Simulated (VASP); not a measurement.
# GaSi8O16 (a cell with a defect) in VASP: further runs, part 2 of 2

VASP 6.6.1. Earlier steps stand in the parts before.

## (4) Single point, PBE, collinear spin

INCAR

```
PREC = Accurate
ENCUT = 520
EDIFF = 1E-6
ISMEAR = -1
SIGMA = 0.05
LREAL = False
LASPH = True
NELM = 200
ALGO = Normal
ISIF = 2
LWAVE = False
LCHARG = False
ISPIN = 2
MAGMOM = 0 0 0 0 0 0 0 0 0 0 0 0 0 0 0 0 0 0 0 0 0 0 0 0 1
LORBIT = 11
GGA = PE
NBANDS = 92
GGA_COMPAT = False
```

KPOINTS

```
Automatic mesh
0
Gamma
  1 1 1
```

POSCAR

```
GaSi8O16
1.0
    7.1200000000      0.0000000000      0.0000000000
    0.0000000000      7.1200000000      0.0000000000
    0.0000000000      0.0000000000      7.1200000000
Si O Ga
8 16 1
Direct
   -0.0151966292      0.0145365169     -0.0095365169
    0.2212780899      0.2637359551      0.2473735955
    0.5220505618      0.4593539326     -0.0256460674
    0.7223314607      0.7336235955      0.2475000000
    0.4899438202      0.0194241573      0.4765589888
    0.7817696629      0.1918398876      0.7229915730
    0.0100421348      0.5066713483      0.5182865169
    0.2761376404      0.7674438202      0.7594662921
    0.0374438202      0.1580477528      0.1460393258
    0.1375140449      0.4291994382      0.3747612360
    0.3745365169      0.3090870787      0.0874719101
    0.3280056180      0.1748174157      0.4342415730
    0.6782022472      0.5793258427      0.0710674157
    0.5640589888      0.8637640449      0.3539044944
    0.8689466292      0.8677528090      0.1452668539
    0.8059410112      0.6055477528      0.4486516854
    0.6467696629      0.1814887640      0.5311095506
    0.6535393258      0.3297191011      0.8449578652
    0.9688483146      0.3358567416      0.6616573034
    0.8153651685     -0.0229915730      0.8045926966
    0.1034129213      0.6878792135      0.6359410112
    0.1785955056      0.8643679775      0.9460674157
    0.4201404494      0.8984129213      0.6577949438
    0.3869241573      0.5853932584      0.8452387640
    0.4807865169      0.5218820225      0.5424016854
```

Potentials or basis: VASP PAW PBE potentials, release 64 (Si, O, Ga_d).

Launch:

```console
$ cat potpaw_PBE.64/Si/POTCAR potpaw_PBE.64/O/POTCAR potpaw_PBE.64/Ga_d/POTCAR > POTCAR
$ mpirun -np 1 vasp_gam > vasp.out
```

OUTCAR:

```text
PREC = Accurate
   ENCUT = 520
   EDIFF = 1E-6
   ISMEAR = -1
   LREAL = False
   LASPH = True
   NELM = 200
   ISIF = 2
   ISPIN = 2
   LORBIT = 11
   GGA = PE

 ion  position               nearest neighbor table
   1  0.985  0.015  0.990-   9 1.55  15 1.73  22 1.77  20 1.81   6 2.70   2 3.05
   2  0.221  0.264  0.247-  10 1.60  11 1.61  12 1.66   9 1.67   7 3.00   1 3.05   5 3.06
   3  0.522  0.459  0.974-  13 1.56  24 1.61  18 1.61  11 1.70   4 3.10
   4  0.722  0.734  0.248-  15 1.59  14 1.64  13 1.70  16 1.80   5 3.09   3 3.10
   5  0.490  0.019  0.477-  14 1.51  12 1.63  23 1.63  17 1.65   6 2.98   2 3.06   4 3.09   8 3.10

   6  0.782  0.192  0.723-  18 1.60  20 1.65  17 1.67  19 1.74   1 2.70   5 2.98   7 3.13
   7  0.010  0.507  0.518-  10 1.47  19 1.61  21 1.68  16 1.69   2 3.00   6 3.13
[... 447 lines left out ...]
      5.56620      1.36590      5.14770         2.166600      0.317912     -0.935207
[... 17 lines left out ...]
      2.75490      4.16800      6.01810         0.102765     -0.135358     -0.146404
      3.42320      3.71580      3.86190         0.796892     -0.911345     -0.826817
 -----------------------------------------------------------------------------------
    total drift:                               -0.000368      0.001254      0.000020

  FREE ENERGIE OF THE ION-ELECTRON SYSTEM (eV)
  ---------------------------------------------------
  free  energy   TOTEN  =      -183.9982941439 eV

  energy  without entropy=     -183.9973406290  energy(sigma->0) =     -183.99781739

 total charge

# of ion       s       p       d       tot
------------------------------------------
    1        0.664   0.869   0.000   1.532
    2        0.644   0.965   0.000   1.609
    3        0.648   0.999   0.000   1.647
    4        0.625   0.896   0.000   1.521
    5        0.665   1.047   0.000   1.712
    6        0.645   0.933   0.000   1.578
[... 17 lines left out ...]
   24        1.559   3.705   0.000   5.264
   25        1.272   0.196   9.955  11.422
--------------------------------------------------
tot         31.449  66.516   9.955 107.920

 magnetization (x)

# of ion       s       p       d       tot
------------------------------------------
    1        0.062   0.052   0.000   0.114
    2        0.010   0.004   0.000   0.015
    3        0.004   0.001   0.000   0.005
    4        0.006   0.001   0.000   0.006
    5        0.001  -0.000   0.000   0.001
    6        0.006   0.003   0.000   0.009
[... 17 lines left out ...]
   24        0.002   0.002   0.000   0.004
   25        0.013   0.007   0.000   0.020
--------------------------------------------------
tot          0.199   0.245   0.000   0.445
```

stdout:

```text
POSCAR found type information on POSCAR SiO Ga
 POSCAR found :  3 types and      25 ions
 scaLAPACK will be used
 -----------------------------------------------------------------------------
|                                                                             |
|                                                                             |
|     You have a (more or less) 'large supercell' and for larger cells it     |
|     might be more efficient to use real-space projection operators.         |
|     Therefore, try LREAL= Auto in the INCAR file.                           |
|     Mind: For very accurate calculation, you might also keep the            |
|     reciprocal projection scheme (i.e. LREAL=.FALSE.).                      |
|                                                                             |
 -----------------------------------------------------------------------------

 LDA part: xc-table for (Slater+PW92), standard interpolation
 POSCAR, INCAR and KPOINTS ok, starting setup
 FFT: planning ... GRIDC
 FFT: planning ... GRID_SOFT
 FFT: planning ... GRID
 WAVECAR not read
 entering main loop
```

Wall time 2.4 min (1 thread of Intel Xeon 8481C, shared host); peak memory 0.5 GiB.

Results:

| Property | Result |
| --- | --- |
| Free energy | -183.9983 eV |
| Pressure | 5.4 GPa |
| Largest force | 8.090 eV/Å |
| Net moment | 1.00 μB per cell |
| Site moments | Si +0.11, +0.01, +0.00 (each value once); O +0.04, +0.01, +0.00, +0.02, +0.13 (each value once); Ga +0.02 μB |
| Valence electrons inside the program's atomic spheres | Si 1.53, 1.61, 1.65, 1.52, 1.71, 1.58, 1.66 (each value once); O 5.24, 5.38, 5.20, 5.22, 5.31, 5.21, 5.11, 5.28, 5.18, 5.09, 5.14, 5.26 (each value once); Ga 11.42 |

Forces in eV/Å, atoms in the order of the input:
```
Si  -0.795 -5.063 -2.568
Si  -0.936 -1.701 -0.432
Si  -1.445 -2.970  0.075
Si   2.584 -0.753 -0.007
Si  -0.841  4.015  3.618
Si   2.167  0.318 -0.935
Si  -4.804  3.701  5.355
Si  -3.355  0.617  3.188
O    2.761  3.610  3.500
O    3.139  0.151 -5.449
O    1.326  1.555 -0.350
O   -0.596 -1.616 -1.581
O    0.290  2.197  3.633
O    1.212 -3.640 -4.177
O   -0.015 -0.068  0.329
O   -0.504  0.592 -2.284
O    0.873 -0.898 -0.001
O   -1.240  0.367  0.572
O   -1.632 -1.436  0.641
O    0.515  0.975  0.121
O    0.158 -1.030 -1.505
O   -0.569  1.202 -0.371
O    0.808  0.923 -0.398
O    0.103 -0.135 -0.146
Ga   0.797 -0.911 -0.827
```

Caveat: the k points lie up to 0.88 Å⁻¹ apart, too coarse for converged energies, forces and pressures; the atoms stand as in a frame of molecular dynamics.

## (5) Single point, PBE, collinear spin

INCAR

```
SYSTEM = GaSi8O16
PREC = Accurate
ENCUT = 520
EDIFF = 1E-6
ISMEAR = -1
SIGMA = 0.05
LREAL = .FALSE.
LASPH = .TRUE.
NELM = 200
ALGO = Normal
ISIF = 2
LWAVE = .FALSE.
LCHARG = .FALSE.
ISPIN = 2
MAGMOM = 0 0 0 0 0 0 0 0 0 0 0 0 0 0 0 0 0 0 0 0 0 0 0 0 0.23
LORBIT = 11
GGA = PE
NBANDS = 92
GGA_COMPAT = .FALSE.
```

KPOINTS

```
Automatic mesh
0
G
  1 1 1
  0 0 0
```

POSCAR

```
GaSi8O16
1.0
    7.1200000000      0.0000000000      0.0000000000
    0.0000000000      7.1200000000      0.0000000000
    0.0000000000      0.0000000000      7.1200000000
Si O Ga
8 16 1
Direct
   -0.0560674157     -0.0265449438      0.0445646067
    0.2137780899      0.2962640449      0.1923455056
    0.5230056180      0.4888483146     -0.0242977528
    0.7022752809      0.7200842697      0.3066292135
    0.4716573034      0.0137078652      0.4834129213
    0.8074859551      0.2210955056      0.7422050562
    0.0119241573      0.5340730337      0.5037078652
    0.2598174157      0.8067415730      0.7738623596
    0.0550702247      0.1394101124      0.1696488764
    0.1949578652      0.4769662921      0.3380477528
    0.3240028090      0.3338904494     -0.0235955056
    0.3596769663      0.1917275281      0.3675140449
    0.6247050562      0.5551685393      0.1763483146
    0.5012078652      0.8104073034      0.3949438202
    0.8711797753      0.8218117978      0.1927247191
    0.7946207865      0.6379634831      0.5104494382
    0.6465449438      0.1034971910      0.5939606742
    0.6975140449      0.3721348315      0.8757443820
    0.9787500000      0.3417837079      0.6610814607
    0.8232303371      0.0409971910      0.8660533708
    0.1680337079      0.6813342697      0.6084831461
    0.0889887640      0.8237921348      0.9248314607
    0.3592275281      0.9945505618      0.6884831461
    0.4345786517      0.6634410112      0.8610393258
    0.4258005618      0.4864606742      0.5711095506
```

Launch:

```console
$ cat potpaw_PBE.64/Si/POTCAR potpaw_PBE.64/O/POTCAR potpaw_PBE.64/Ga_d/POTCAR > POTCAR
$ mpirun -np 1 vasp_gam > vasp.out
```

Run time: 2.6 min. Hardware: 1 thread of Intel Xeon 8481C, shared host; peak memory 0.5 GiB.

It converged, with:

| Item | Value |
| --- | --- |
| Free energy | -183.5910 eV |
| Pressure | -0.6 GPa |
| Largest force | 4.771 eV/Å |
| Net moment | 0.96 μB per cell |
| Site moments | Si +0.01, +0.11 (each value once); O +0.01, +0.08, +0.02, +0.00, +0.07 (each value once); Ga +0.05 μB |
| Valence electrons inside the program's atomic spheres | Si 1.58, 1.52, 1.59, 1.61, 1.45 (each value once); O 5.21, 5.13, 5.05, 5.11, 5.22, 5.20, 5.24, 5.12, 5.19, 5.15, 5.28 (each value once); Ga 11.45 |

Forces in eV/Å, atoms in the order of the input:
```
Si   3.316 -0.656 -1.088
Si   3.364 -0.767  0.645
Si  -0.194 -2.150  0.435
Si   0.215 -0.767  2.022
Si  -1.332  4.259  1.689
Si  -3.737  0.829 -2.576
Si  -0.183 -0.894  0.580
Si   0.042  0.053  1.616
O   -1.733 -0.916 -1.206
O   -1.830  0.629 -0.700
O    0.791  1.069  3.151
O    0.819 -1.844 -1.050
O   -1.276 -1.195 -1.461
O    0.996 -0.450 -1.628
O   -1.494  0.434  0.944
O    0.649  0.365 -1.108
O    3.401  2.274 -0.686
O   -1.516  1.222  0.457
O    1.073  0.883 -1.615
O    0.792 -1.623  2.532
O   -1.063 -1.103 -1.020
O    0.820  1.367  0.875
O   -2.065 -1.668  0.293
O   -0.435  1.730 -0.193
Ga   0.580 -1.079 -0.909
```

Stress tensor (GPa, compression positive):
```
-1.33 -1.57 -0.92
-1.57  1.16  0.03
-0.92  0.03 -1.57
```

Levels at points of the mesh, in eV from the Fermi level:
Spin up:
```tsv
k point	band 69	band 70	band 71	band 72	band 73	band 74
(0.00, 0.00, 0.00)	-4.13	-3.51	-0.20	1.03	1.33	2.23
```
Spin down:
```csv
k point,band 67,band 68,band 69,band 70,band 71,band 72,band 73,band 74
"(0.00, 0.00, 0.00)",-4.62,-4.53,-4.11,-3.43,0.20,1.21,1.71,2.34
```

Caveat: the k points lie up to 0.88 Å⁻¹ apart, too coarse for converged energies, forces and pressures.

## (6) Summary

```tsv
cell	pressure (GPa)	moment (μB)	largest force (eV/Å)
as given, atomic positions A	1.5	0.99	6.31
as given, atomic positions B	2.9	0.01	4.86
as given, atomic positions C	5.4	1.00	8.09
as given, atomic positions D	-0.6	0.96	4.77
```

Alike in all rows: task single point; level PBE; potentials or basis VASP PAW PBE potentials, release 64 (Si, O, Ga_d); spin collinear; k mesh 1 × 1 × 1; cutoff (eV) 520; smearing fermi-dirac 0.05 eV.

Caveats: all runs use coarse meshes; the atoms stand as in a frame of molecular dynamics (at least some runs).

Total energies depend on the potentials used, so only differences within one code and one set of settings carry meaning.
